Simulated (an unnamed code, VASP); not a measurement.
MgO in VASP and in the unnamed code

```
CELL_PARAMETERS angstrom
0.00000 2.10384 2.10384
2.10384 0.00000 2.10384
2.10384 2.10384 0.00000
ATOMIC_POSITIONS crystal
Mg 0.00000 0.00000 0.00000
O 0.50000 0.50000 0.50000
```

Alike in both runs: functional r2SCAN; k mesh 12 × 12 × 12; occupations gaussian, width 0.02 eV; no spin polarisation.

The unnamed code relaxed the structure, and its values are those at the end. VASP's run is a single point on that final structure, the one shown.

|  | VASP | unnamed code |
| --- | --- | --- |
| version | VASP 6.6.1 | unnamed code |
| potentials or method | VASP PAW PBE potentials, release 64 (Mg_sv, O) | scalar-relativistic, plane waves, PAW |
| plane-wave cutoff (eV) | 920 | 600 |
| valence electrons in the cell | 16 | 16 |

|  | VASP | unnamed code | unnamed code less VASP |
| --- | --- | --- | --- |
| gap on the k mesh at the Fermi level (eV) | 5.68 | 5.68 | 0.000 |
| least direct gap on the mesh (eV) | 5.68 | 5.68 | 0.000 |
| pressure (GPa) | 0.1 | 0.0 | -0.12 |

VASP's potentials were made for PBE, not for r2SCAN. With one functional, cell and mesh, what is left measures potentials, basis and numerics.

How long it took:

- unnamed code: 3.7 s of wall time on 4 threads of an Arm Neoverse V2, started by `dft run input.yaml --threads 4 --pin off --max-ram 10240MiB --backend cpu --events-out ev --progress --plain --runs-dir out`.

Each run was timed once on a host shared with other jobs, which can slow it. The unnamed code's time covers its whole relaxation, of 5 steps. The unnamed code was a development build.
